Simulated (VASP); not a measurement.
# Al2GaAs3 (P3m1) in VASP: single point with PBE

Aim: the single point of Al2GaAs3 with PBE.

Program: VASP 6.6.1. These are calculated values, not measurements. Logs are shortened: lines on timing, memory, paths and dates and some standing lists are left out, and cuts for length are marked.

### Step 1. The cell of the first run

Symmetry: P3m1, No. 156, trigonal system. Conventional cell: a = 4.014 Å, b = 4.014 Å, c = 9.820 Å, α = 90.00°, β = 90.00°, γ = 120.00°. Within 3.2 Å of Al (site symmetry 3m) lie 4 As at 2.46 Å. Al (site symmetry 3m) has 4 As at 2.45 to 2.46 Å within 3.2 Å. Ga (site symmetry 3m) has 4 As at 2.46 Å within 3.2 Å. As (site symmetry 3m) has 4 Al at 2.46 Å within 3.2 Å. Within 3.2 Å of As (site symmetry 3m) lie 3 Al at 2.45 Å and 1 Ga at 2.46 Å. As (site symmetry 3m) has 1 Al at 2.46 Å and 3 Ga at 2.46 Å within 3.2 Å.

### Step 2. Single point, PBE

File INCAR:

```
SYSTEM = Al2GaAs3
  ALGO = Normal
  EDIFF = 1E-6
  ENCUT = 520
  GGA = PE
  ISIF = 2
  ISMEAR = -1
  LASPH = .TRUE.
  LCHARG = .FALSE.
  LREAL = .FALSE.
  LWAVE = .FALSE.
  NBANDS = 26
  NELM = 80
  PREC = Accurate
  SIGMA = 0.02
```

File KPOINTS:

```
k-points
0
G
  12 12 4
  0 0 0
```

File POSCAR:

```
Al2GaAs3
1.0
    4.0144160066      0.0000000000      0.0000000000
   -2.0072080033      3.4765862431      0.0000000000
    0.0000000000      0.0000000000      9.8195723058
Al Ga As
2 1 3
Direct
    0.0000000000      0.0000000000     -0.0001912993
    0.6666666667      0.3333333333      0.6661112577
    0.3333333333      0.6666666667      0.3337193875
    0.6666666667      0.3333333333      0.9167200139
    0.3333333333      0.6666666667      0.5837413677
    0.0000000000      0.0000000000      0.2498992724
```

Potentials or basis: VASP PAW PBE potentials, release 64 (Al, Ga_d, As).

Command:

```bash
$ cat potpaw_PBE.64/Al/POTCAR potpaw_PBE.64/Ga_d/POTCAR potpaw_PBE.64/As/POTCAR > POTCAR
$ mpirun -np 1 vasp_std > vasp.out
```

OUTCAR:

```text
SYSTEM = Al2GaAs3
   EDIFF = 1E-6
   ENCUT = 520
   GGA = PE
   ISIF = 2
   ISMEAR = -1
   LASPH = .TRUE.
   LREAL = .FALSE.
   NELM = 80
   PREC = Accurate

 ion  position               nearest neighbor table
   1  0.000  0.000  1.000-   6 2.46   4 2.46   4 2.46   4 2.46
   2  0.667  0.333  0.666-   5 2.45   5 2.45   5 2.45   4 2.46
   3  0.333  0.667  0.334-   5 2.46   6 2.46   6 2.46   6 2.46
   4  0.667  0.333  0.917-   1 2.46   1 2.46   1 2.46   2 2.46
   5  0.333  0.667  0.584-   2 2.45   2 2.45   2 2.45   3 2.46
   6  0.000  0.000  0.250-   1 2.46   3 2.46   3 2.46   3 2.46

  LATTYP: Found a hexagonal cell.
 ALAT       =     4.0144160066
 C/A-ratio  =     2.4460774094

  Lattice vectors:

 A1 = (   4.0144160066,   0.0000000000,   0.0000000000)
 A2 = (  -2.0072080033,   3.4765862431,   0.0000000000)
 A3 = (   0.0000000000,   0.0000000000,   9.8195723058)

Analysis of symmetry for initial positions (statically):
=====================================================================
 Subroutine PRICEL returns:
 Original cell was already a primitive cell.

 Routine SETGRP: Setting up the symmetry group for a
 hexagonal supercell.

 Subroutine GETGRP returns: Found  6 space group operations
 (whereof  6 operations were pure point group operations)
 out of a pool of 24 trial point group operations.

The static configuration has the point symmetry C_3v.

Analysis of symmetry for dynamics (positions and initial velocities):
=====================================================================
 Subroutine PRICEL returns:
 Original cell was already a primitive cell.

 Routine SETGRP: Setting up the symmetry group for a
 hexagonal supercell.

 Subroutine GETGRP returns: Found  6 space group operations
 (whereof  6 operations were pure point group operations)
 out of a pool of 24 trial point group operations.

The dynamic configuration has the point symmetry C_3v.

 Subroutine INISYM returns: Found  6 space group operations
 (whereof  6 operations are pure point group operations),
 and found     1 'primitive' translations

----------------------------------------------------------------------------------------

                                     Primitive cell
[... 91 lines left out ...]
   ISTART =      0    job   : 0-new  1-cont  2-samecut
   ICHARG =      2    charge: 1-file 2-atom 10-const
   ISPIN  =      1    spin polarized calculation?
   LNONCOLLINEAR =      F non collinear calculations
   LSORBIT =      F    spin-orbit coupling
   LASPH  =      T    aspherical Exc in radial PAW
   ENCUT  =  520.0 eV  38.22 Ry    6.18 a.u.   7.46  7.46 18.26*2*pi/ulx,y,z
   NELM   =     80;   NELMIN=  2; NELMDL= -5     # of ELM steps
   EDIFF  = 0.1E-05   stopping-criterion for ELM
   LREAL  =      F    real-space projection
   EDIFFG = 0.1E-04   stopping-criterion for IOM
   NSW    =      0    number of steps for IOM
   IBRION =     -1    ionic relax: 0-MD 1-quasi-New 2-CG
   NFREE  =      0    steps in history (QN), initial steepest desc. (CG)
   ISIF   =      2    stress and relaxation
   ISYM   =      2    0-nonsym 1-usesym 2-fastsym
   POTIM  = 0.5000    time-step for ionic-motion
   TEBEG  =    0.0;   TEEND  =   0.0 temperature during run
   PSTRESS=    0.0 pullay stress
   NELECT =      34.0000    total number of electrons
   NUPDOWN=      -1.0000    fix difference up-down
   EMIN   =  10.00;   EMAX   =-10.00  energy-range for DOS
   EFERMI =   0.00;   METHOD = LEGACY
   ISMEAR =    -1;   SIGMA  =   0.02  broadening in eV -4-tet -1-fermi 0-gaus
   EFERMI_NEDOS =   21; number of points for ismear=-14 and -15
   IALGO  =     38    algorithm
   IMIX   =      4    mixing-type and parameters
     AMIX     =   0.40;   BMIX     =  1.00
     AMIX_MAG =   1.60;   BMIX_MAG =  1.00
  volume/ion in A,a.u.               =      22.84       154.14
  Fermi-wavevector in a.u.,A,eV,Ry     =   1.028676  1.943915 14.397327  1.058174
  Thomas-Fermi vector in A             =   2.162684
   LORBIT       =      0    0 simple, 1 ext, 2 COOP (PROOUT), +10 PAW based schemes
   GGA     = PE    functional components
   LHFCALC =     F    Hartree Fock is set to
   AEXX    =    0.0000 exact exchange contribution
   IVDW    =     0    specifies the selected vdW correction
   LEPSILON=     F    determine dielectric tensor
   LRPA    =     F    only Hartree local field effects (RPA)
 non-spin polarized calculation
  energy-cutoff  :      520.00
  volume of cell :      137.05
 maximum number of plane-waves:      3719
 NGX is ok and might be reduce to    30
   NGX = 15   NGY = 15   NGZ = 37

 number of electron      33.9999989 magnetization

 Free energy of the ion-electron system (eV)
  ---------------------------------------------------
  ext. energy  EPLUGINS =         0.00000000
  ---------------------------------------------------
  free energy    TOTEN  =       -27.00912453 eV

  energy without entropy =      -27.00912453  energy(sigma->0) =      -27.00912453

 E-fermi :   4.2741     XC(G=0):  -9.1890

 val. band max:        3.8489767598   @ k =   0.0000   0.0000   0.0000
 cond. band min:       4.9837486515   @ k =   0.0000   0.0000   0.0000
 fundamental gap:      1.1347718917
 Fermi energy:         4.2740677633

 k-point     1 :       0.0000    0.0000    0.0000
  band No.  band energies     occupation
      1     -10.7167      2.00000
      2     -10.6674      2.00000
      3     -10.6674      2.00000
      4     -10.6028      2.00000
      5     -10.6028      2.00000
      6      -8.2933      2.00000
[... 685 lines left out ...]
     25       9.0238      0.00000
     26       9.2395      0.00000

 [... further k-points ...]
[... 5 lines left out ...]
  --------------------------------------------------------------------------------------
  -------------------------------------------------------------------------------------
  Total        1.9882397      1.9882397      2.1025404      0.0000000      0.0000000      0.0000000
  in kB       23.2440274     23.2440274     24.5802890      0.0000000      0.0000000      0.0000000
  external PRESSURE =      23.6894479 kB  Pullay stress =       0.0000000 kB

 VOLUME and BASIS-vectors are now :
 -----------------------------------------------------------------------------
  energy-cutoff  :      520.00
  volume of cell :      137.05
      direct lattice vectors                 reciprocal lattice vectors
     4.014416007  0.000000000  0.000000000     0.249102235  0.143819243  0.000000000
    -2.007208003  3.476586243  0.000000000     0.000000000  0.287638485  0.000000000
     0.000000000  0.000000000  9.819572306     0.000000000  0.000000000  0.101837429

 POSITION                                       TOTAL-FORCE (eV/Angst)
 -----------------------------------------------------------------------------------
      0.00000      0.00000      9.81769        -0.000000      0.000000     -0.002109
      2.00721      1.15886      6.54093        -0.000000      0.000000      0.017828
     -0.00000      2.31772      3.27698         0.000000     -0.000000     -0.019063
      2.00721      1.15886      9.00180        -0.000000     -0.000000     -0.003312
     -0.00000      2.31772      5.73209         0.000000     -0.000000      0.054007
      0.00000      0.00000      2.45390        -0.000000     -0.000000     -0.047353
 -----------------------------------------------------------------------------------
    total drift:                               -0.000001      0.000000      0.000104

  FREE ENERGIE OF THE ION-ELECTRON SYSTEM (eV)
  ---------------------------------------------------
  free  energy   TOTEN  =       -27.0091245310 eV

  energy  without entropy=      -27.0091245310  energy(sigma->0) =      -27.00912453
```

OSZICAR:

```text
N       E                     dE             d eps       ncg     rms          rms(c)
DAV:   1     0.198863271949E+03    0.19886E+03   -0.13711E+04  3602   0.132E+03
DAV:   2    -0.733325607138E+00   -0.19960E+03   -0.18536E+03  3952   0.316E+02
DAV:   3    -0.266001068657E+02   -0.25867E+02   -0.25053E+02  4506   0.972E+01
DAV:   4    -0.275862033751E+02   -0.98610E+00   -0.98101E+00  4390   0.194E+01
DAV:   5    -0.276127148525E+02   -0.26511E-01   -0.26484E-01  4968   0.312E+00    0.538E+00
DAV:   6    -0.270874898516E+02    0.52523E+00   -0.75020E-01  5110   0.846E+00    0.314E+00
DAV:   7    -0.270071088235E+02    0.80381E-01   -0.48719E-01  4422   0.302E+00    0.968E-01
DAV:   8    -0.270076041284E+02   -0.49530E-03   -0.42694E-02  4308   0.195E+00    0.258E-01
DAV:   9    -0.270088038290E+02   -0.11997E-02   -0.42759E-03  4588   0.677E-01    0.114E-01
DAV:  10    -0.270089318516E+02   -0.12802E-03   -0.35273E-04  4442   0.121E-01    0.532E-02
DAV:  11    -0.270091193557E+02   -0.18750E-03   -0.23252E-04  4024   0.946E-02    0.125E-02
DAV:  12    -0.270091213711E+02   -0.20154E-05   -0.10014E-05  4940   0.202E-02    0.925E-03
DAV:  13    -0.270091244204E+02   -0.30493E-05   -0.58802E-06  4052   0.119E-02    0.186E-03
DAV:  14    -0.270091245310E+02   -0.11051E-06   -0.28418E-07  2918   0.316E-03
   1 F= -.27009125E+02 E0= -.27009125E+02  d E =-.257662E-11
```

Wall time 6.1 min (1 thread of AMD EPYC 7R13, shared host); peak memory 0.38 GiB.

What came out:

- Free energy: -27.0091 eV
- Pressure: 2.4 GPa
- Largest force: 0.054 eV/Å
- Band gap on the k mesh: 1.13 eV, direct

Forces in eV/Å, atoms in the order of the input:
```
Al   0.000  0.000 -0.002
Al   0.000  0.000  0.018
Ga   0.000  0.000 -0.019
As   0.000  0.000 -0.003
As   0.000  0.000  0.054
As   0.000  0.000 -0.047
```

Levels at points of the mesh, in eV from the valence-band top:
```tsv
k point	band 14	band 15	band 16	band 17	band 18	band 19	band 20	band 21
(0.00, 0.00, 0.00)	-0.73	-0.02	0.00	0.00	1.13	2.05	2.15	4.06
(0.50, 0.00, 0.00)	-2.33	-2.20	-1.44	-1.36	1.42	1.99	2.69	2.82
(0.00, 0.00, 0.50)	-0.45	-0.45	-0.19	-0.19	1.49	2.31	2.61	4.48
(0.50, 0.00, 0.50)	-2.10	-2.05	-0.94	-0.94	1.62	1.92	2.13	3.56
```
